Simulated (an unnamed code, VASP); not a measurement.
# Two plane-wave programs on PbSe

```
Pb Se
1.0
     4.39664    0.00000    0.00000
     0.00000    4.39664    0.00000
     0.00000    0.00000    6.21779
Pb Se
2 2
Direct
  0.00000 0.00000 0.00000
  0.50000 0.50000 0.50000
  0.50000 0.50000 0.00000
  0.00000 0.00000 0.50000
```

Alike in both runs: task single point; functional r2SCAN; k mesh 8 × 8 × 6; occupations gaussian, width 0.02 eV; no spin polarisation.

|  | VASP | unnamed code |
| --- | --- | --- |
| version | VASP 6.6.1 | unnamed code |
| potentials or method | VASP PAW PBE potentials, release 64 (Pb_d, Se) | scalar-relativistic, plane waves, PAW |
| plane-wave cutoff (eV) | 550 | 500 |
| valence electrons in the cell | 40 | 60 |

|  | VASP | unnamed code | unnamed code less VASP |
| --- | --- | --- | --- |
| gap on the k mesh at the Fermi level (eV) | 0.73 | 0.73 | +0.002 |
| least direct gap on the mesh (eV) | 0.73 | 0.73 | +0.002 |
| pressure (GPa) | -0.9 | -1.0 | -0.01 |

VASP's potentials were made for PBE, not for r2SCAN. VASP's potentials hold 40 valence electrons a cell and the unnamed code's 60, so a difference there can come from the potentials and not from the codes.

Neither program's run includes spin-orbit coupling.

Run times:

- unnamed code: 14 s of wall time on 4 threads of an Arm Neoverse V2, started by `dft run input.yaml --threads 4 --pin off --max-ram 10240MiB --backend cpu --events-out ev --progress --plain --runs-dir out`.

Each time is that of a single run on a host shared with other jobs, which can slow it. A run may also have computed things that aren't shown. The unnamed code was a development build.
